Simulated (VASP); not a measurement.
# CsSnI3 (Pm-3m) in VASP: further runs

Runs on CsSnI3. Level: PBE. Tasks: single point, relaxation of the atoms.

Program: VASP 6.6.1. These are calculated values, not measurements. Logs are shortened: lines on timing, memory, paths and dates and some standing lists are left out, and cuts for length are marked.

### Step 1. The cell of the first run

Symmetry: Pm-3m, No. 221, cubic system. The conventional cell has a = 6.206 Å, b = 6.206 Å, c = 6.206 Å, α = 90.00°, β = 90.00°, γ = 90.00°. Cs (site symmetry m-3m) has 12 I at 4.39 Å and 8 Sn at 5.37 Å within 5.8 Å. Sn (site symmetry m-3m) has 6 I at 3.10 Å within 4.1 Å. Within 4.1 Å of I (site symmetry 4/mmm) lie 2 Sn at 3.10 Å.

### Step 2. Single point, PBE

INCAR

```
SYSTEM = CsSnI3
PREC = Accurate
ENCUT = 500
EDIFF = 1E-6
ISMEAR = 0
SIGMA = 0.01
LREAL = .False.
LASPH = .True.
NELM = 120
ALGO = Normal
ISIF = 2
LWAVE = .False.
LCHARG = .False.
GGA = PE
NBANDS = 30
GGA_COMPAT = .False.
```

KPOINTS

```
regular mesh
0
Gamma
  3 3 3
  0 0 0
```

POSCAR

```
CsSnI3
1.0
    6.2057000000      0.0000000000      0.0000000000
    0.0000000000      6.2057000000      0.0000000000
    0.0000000000      0.0000000000      6.2057000000
Cs Sn I
1 1 3
Direct
    0.0000000000      0.0000000000      0.0000000000
    0.5000000000      0.5000000000      0.5000000000
    0.0000000000      0.5000000000      0.5000000000
    0.5000000000      0.0000000000      0.5000000000
    0.5000000000      0.5000000000      0.0000000000
```

Potentials or basis: VASP PAW PBE potentials, release 64 (Cs_sv, Sn_d, I).

Launch:

```sh
> cat potpaw_PBE.64/Cs_sv/POTCAR potpaw_PBE.64/Sn_d/POTCAR potpaw_PBE.64/I/POTCAR > POTCAR
> mpirun -np 1 vasp_std > vasp.out
```

OUTCAR:

```text
SYSTEM = CsSnI3
   PREC = Accurate
   ENCUT = 500
   EDIFF = 1E-6
   ISMEAR = 0
   LREAL = .False.
   LASPH = .True.
   NELM = 120
   ISIF = 2
   GGA = PE

 ion  position               nearest neighbor table
   1  0.000  0.000  0.000-
   2  0.500  0.500  0.500-   3 3.10   4 3.10   5 3.10   5 3.10   4 3.10   3 3.10
   3  0.000  0.500  0.500-   2 3.10   2 3.10
   4  0.500  0.000  0.500-   2 3.10   2 3.10
   5  0.500  0.500  0.000-   2 3.10   2 3.10

  LATTYP: Found a simple cubic cell.
 ALAT       =     6.2057000000

  Lattice vectors:

 A1 = (   6.2057000000,   0.0000000000,   0.0000000000)
 A2 = (   0.0000000000,   6.2057000000,   0.0000000000)
 A3 = (   0.0000000000,   0.0000000000,   6.2057000000)

Analysis of symmetry for initial positions (statically):
=====================================================================
 Subroutine PRICEL returns:
 Original cell was already a primitive cell.

 Routine SETGRP: Setting up the symmetry group for a
 simple cubic supercell.

 Subroutine GETGRP returns: Found 48 space group operations
 (whereof 48 operations were pure point group operations)
 out of a pool of 48 trial point group operations.

The static configuration has the point symmetry O_h .

Analysis of symmetry for dynamics (positions and initial velocities):
=====================================================================
 Subroutine PRICEL returns:
 Original cell was already a primitive cell.

 Routine SETGRP: Setting up the symmetry group for a
 simple cubic supercell.

 Subroutine GETGRP returns: Found 48 space group operations
 (whereof 48 operations were pure point group operations)
 out of a pool of 48 trial point group operations.

The dynamic configuration has the point symmetry O_h .

 Subroutine INISYM returns: Found 48 space group operations
 (whereof 48 operations are pure point group operations),
 and found     1 'primitive' translations

----------------------------------------------------------------------------------------

                                     Primitive cell

  volume of cell :     238.9859

  direct lattice vectors                    reciprocal lattice vectors
     6.205700000  0.000000000  0.000000000     0.161142176  0.000000000  0.000000000
     0.000000000  6.205700000  0.000000000     0.000000000  0.161142176  0.000000000
     0.000000000  0.000000000  6.205700000     0.000000000  0.000000000  0.161142176

  length of vectors
     6.205700000  6.205700000  6.205700000     0.161142176  0.161142176  0.161142176

  position of ions in fractional coordinates (direct lattice)
     0.000000000  0.000000000  0.000000000
     0.500000000  0.500000000  0.500000000
     0.000000000  0.500000000  0.500000000
     0.500000000  0.000000000  0.500000000
     0.500000000  0.500000000  0.000000000

  ion indices of the primitive-cell ions
   primitive index   ion index
                 1           1
                 2           2
                 3           3
                 4           4
                 5           5

----------------------------------------------------------------------------------------

 KPOINTS: regular mesh

Automatic generation of k-mesh.
 Grid dimensions read from file:
 generate k-points for:    3    3    3

 Generating k-lattice:

  Cartesian coordinates                     Fractional coordinates (reciprocal lattice)
     0.053714059  0.000000000  0.000000000     0.333333333  0.000000000  0.000000000
     0.000000000  0.053714059  0.000000000     0.000000000  0.333333333  0.000000000
     0.000000000  0.000000000  0.053714059     0.000000000  0.000000000  0.333333333

  Length of vectors
     0.053714059  0.053714059  0.053714059

  Shift w.r.t. Gamma in fractional coordinates (k-lattice)
     0.000000000  0.000000000  0.000000000

 Subroutine IBZKPT returns following result:
 ===========================================

 Found      4 irreducible k-points:

 Following reciprocal coordinates:
            Coordinates               Weight
  0.000000  0.000000  0.000000      1.000000
  0.333333  0.000000  0.000000      6.000000
  0.333333  0.333333  0.000000     12.000000
  0.333333  0.333333  0.333333      8.000000
   k-points           NKPTS =      4   k-points in BZ     NKDIM =      4   number of bands    NBANDS=     30
   number of dos      NEDOS =    301   number of ions     NIONS =      5
   total plane-waves  NPLWV = 110592
   dimension x,y,z NGX =    48 NGY =   48 NGZ =   48
   dimension x,y,z NGXF=    96 NGYF=   96 NGZF=   96
   ions per type =               1   1   3
   NGX,Y,Z   is equivalent  to a cutoff of  12.86, 12.86, 12.86 a.u.
   NGXF,Y,Z  is equivalent  to a cutoff of  25.72, 25.72, 25.72 a.u.
 SYSTEM =  CsSnI3
   PREC   = accura    normal or accurate (medium, high low for compatibility)
   ISTART =      0    job   : 0-new  1-cont  2-samecut
   ICHARG =      2    charge: 1-file 2-atom 10-const
   ISPIN  =      1    spin polarized calculation?
   LNONCOLLINEAR =      F non collinear calculations
   LSORBIT =      F    spin-orbit coupling
   LASPH  =      T    aspherical Exc in radial PAW
   ENCUT  =  500.0 eV  36.75 Ry    6.06 a.u.  11.31 11.31 11.31*2*pi/ulx,y,z
   NELM   =    120;   NELMIN=  2; NELMDL= -5     # of ELM steps
   EDIFF  = 0.1E-05   stopping-criterion for ELM
   LREAL  =      F    real-space projection
[... 7 lines left out ...]
   TEBEG  =    0.0;   TEEND  =   0.0 temperature during run
   PSTRESS=    0.0 pullay stress
   NELECT =      44.0000    total number of electrons
   NUPDOWN=      -1.0000    fix difference up-down
   EMIN   =  10.00;   EMAX   =-10.00  energy-range for DOS
   EFERMI =   0.00;   METHOD = LEGACY
   ISMEAR =     0;   SIGMA  =   0.01  broadening in eV -4-tet -1-fermi 0-gaus
   EFERMI_NEDOS =   21; number of points for ismear=-14 and -15
   IALGO  =     38    algorithm
   IMIX   =      4    mixing-type and parameters
     AMIX     =   0.40;   BMIX     =  1.00
     AMIX_MAG =   1.60;   BMIX_MAG =  1.00
  volume/ion in A,a.u.               =      47.80       322.55
  Fermi-wavevector in a.u.,A,eV,Ry     =   0.931326  1.759950 11.801253  0.867368
  Thomas-Fermi vector in A             =   2.057807
   LORBIT       =      0    0 simple, 1 ext, 2 COOP (PROOUT), +10 PAW based schemes
   GGA     = PE    functional components
   LHFCALC =     F    Hartree Fock is set to
   AEXX    =    0.0000 exact exchange contribution
   IVDW    =     0    specifies the selected vdW correction
   LEPSILON=     F    determine dielectric tensor
   LRPA    =     F    only Hartree local field effects (RPA)
 non-spin polarized calculation
 Gauss-broadening in eV      SIGMA  =   0.01
  energy-cutoff  :      500.00
  volume of cell :      238.99
 maximum number of plane-waves:      6078
 NGX is ok and might be reduce to    48

 number of electron      43.9999983 magnetization

 Free energy of the ion-electron system (eV)
  ---------------------------------------------------
  ext. energy  EPLUGINS =         0.00000000
  ---------------------------------------------------
  free energy    TOTEN  =       -14.21412001 eV

  energy without entropy =      -14.21412001  energy(sigma->0) =      -14.21412001

 E-fermi :   1.4223     XC(G=0):  -7.5259

 val. band max:        1.3517955660   @ k =   0.3333   0.3333   0.3333
 cond. band min:       4.4361951311   @ k =   0.3333   0.3333   0.3333
 fundamental gap:      3.0843995651
 Fermi energy:         1.4222693523

 k-point     1 :       0.0000    0.0000    0.0000
  band No.  band energies     occupation
      1     -19.4369      2.00000
      2     -19.1481      2.00000
      3     -19.1481      2.00000
      4     -19.1272      2.00000
      5     -19.1272      2.00000
      6     -19.1272      2.00000
      7     -10.4115      2.00000
      8      -9.6977      2.00000
      9      -9.6977      2.00000
     10      -6.2283      2.00000
     11      -6.2283      2.00000
     12      -6.2283      2.00000
     13      -3.2812      2.00000
     14      -1.8293      2.00000
     15      -1.8293      2.00000
     16      -1.8293      2.00000
     17       0.5283      2.00000
     18       0.5283      2.00000
     19       0.5283      2.00000
     20       0.6890      2.00000
     21       0.6890      2.00000
     22       0.6890      2.00000
     23       5.0597      0.00000
     24       5.9825      0.00000
     25       5.9825      0.00000
     26       6.3259      0.00000
     27       6.3259      0.00000
     28       6.3259      0.00000
     29       7.6199      0.00000
     30       7.6199      0.00000

 k-point     2 :       0.3333    0.0000    0.0000
  band No.  band energies     occupation
      1     -19.4366      2.00000
      2     -19.1481      2.00000
      3     -19.1469      2.00000
      4     -19.1273      2.00000
      5     -19.1273      2.00000
      6     -19.1272      2.00000
      7     -10.2848      2.00000
      8      -9.8479      2.00000
      9      -9.6954      2.00000
     10      -6.2232      2.00000
     11      -6.2232      2.00000
     12      -6.2142      2.00000
     13      -4.0348      2.00000
     14      -1.7451      2.00000
     15      -1.7451      2.00000
     16      -0.4397      2.00000
     17       0.3561      2.00000
     18       0.3561      2.00000
     19       0.4043      2.00000
     20       0.5876      2.00000
     21       0.5876      2.00000
     22       0.8627      2.00000
     23       4.9697      0.00000
     24       6.0410      0.00000
     25       6.5483      0.00000
     26       6.6914      0.00000
     27       6.7698      0.00000
     28       7.0922      0.00000
     29       7.0922      0.00000
     30       7.5885      0.00000

 k-point     3 :       0.3333    0.3333    0.0000
  band No.  band energies     occupation
      1     -19.4363      2.00000
      2     -19.1475      2.00000
      3     -19.1463      2.00000
      4     -19.1274      2.00000
      5     -19.1273      2.00000
      6     -19.1273      2.00000
      7     -10.1604      2.00000
      8      -9.8717      2.00000
      9      -9.7949      2.00000
     10      -6.2261      2.00000
     11      -6.2189      2.00000
     12      -6.2188      2.00000
     13      -4.6293      2.00000
     14      -1.6376      2.00000
     15      -0.5731      2.00000
     16      -0.4761      2.00000
     17       0.0419      2.00000
     18       0.2902      2.00000
     19       0.3550      2.00000
     20       0.4990      2.00000
     21       0.9302      2.00000
     22       1.1980      2.00000
     23       4.6818      0.00000
     24       4.8959      0.00000
     25       6.5879      0.00000
     26       6.9064      0.00000
     27       6.9818      0.00000
     28       7.2547      0.00000
     29       7.5197      0.00000
     30       7.5433      0.00000

 k-point     4 :       0.3333    0.3333    0.3333
  band No.  band energies     occupation
      1     -19.4360      2.00000
      2     -19.1463      2.00000
      3     -19.1463      2.00000
      4     -19.1274      2.00000
      5     -19.1274      2.00000
      6     -19.1274      2.00000
      7     -10.0631      2.00000
      8      -9.8662      2.00000
      9      -9.8662      2.00000
     10      -6.2377      2.00000
     11      -6.2377      2.00000
     12      -6.2238      2.00000
     13      -5.1640      2.00000
     14      -0.4715      2.00000
     15      -0.4715      2.00000
     16      -0.4409      2.00000
     17      -0.1675      2.00000
     18      -0.1675      2.00000
     19       0.9077      2.00000
     20       0.9077      2.00000
     21       0.9590      2.00000
     22       1.3518      2.00000
     23       4.4362      0.00000
     24       4.4362      0.00000
     25       4.8540      0.00000
     26       6.2817      0.00000
     27       7.0341      0.00000
     28       7.0341      0.00000
     29       7.2786      0.00000
     30       7.9643      0.00000

------------------------ aborting loop because EDIFF is reached ----------------------------------------

  FORCE on cell =-STRESS in cart. coord.  units (eV):
  Direction    XX          YY          ZZ          XY          YZ          ZX
  --------------------------------------------------------------------------------------
  -------------------------------------------------------------------------------------
  Total        0.3969904      0.3969904      0.3969904      0.0000000      0.0000000     -0.0000000
  in kB        2.6614497      2.6614497      2.6614497      0.0000000      0.0000000     -0.0000000
  external PRESSURE =       2.6614497 kB  Pullay stress =       0.0000000 kB

 VOLUME and BASIS-vectors are now :
 -----------------------------------------------------------------------------
  energy-cutoff  :      500.00
  volume of cell :      238.99
      direct lattice vectors                 reciprocal lattice vectors
     6.205700000  0.000000000  0.000000000     0.161142176  0.000000000  0.000000000
     0.000000000  6.205700000  0.000000000     0.000000000  0.161142176  0.000000000
     0.000000000  0.000000000  6.205700000     0.000000000  0.000000000  0.161142176

 POSITION                                       TOTAL-FORCE (eV/Angst)
 -----------------------------------------------------------------------------------
      0.00000      0.00000      0.00000         0.000000      0.000000      0.000000
      3.10285      3.10285      3.10285         0.000000      0.000000      0.000000
      0.00000      3.10285      3.10285         0.000000      0.000000      0.000000
      3.10285      0.00000      3.10285         0.000000      0.000000      0.000000
      3.10285      3.10285      0.00000         0.000000      0.000000      0.000000
 -----------------------------------------------------------------------------------
    total drift:                                0.000000     -0.000000     -0.000000

  FREE ENERGIE OF THE ION-ELECTRON SYSTEM (eV)
  ---------------------------------------------------
  free  energy   TOTEN  =       -14.2141200125 eV

  energy  without entropy=      -14.2141200125  energy(sigma->0) =      -14.21412001
```

Run time: 67 s. Hardware: 1 thread of Intel Xeon 8481C, shared host; peak memory 0.32 GiB.

Results:

| Property | Result |
| --- | --- |
| Free energy | -14.2141 eV |
| Pressure | 0.3 GPa |
| Band gap on the k mesh | 3.08 eV |

Caveat: spin-orbit coupling is left out, which moves the levels of the heavy elements; an odd mesh through Γ misses points on the zone boundary, where band edges can lie.

[end of part 1 of 2]
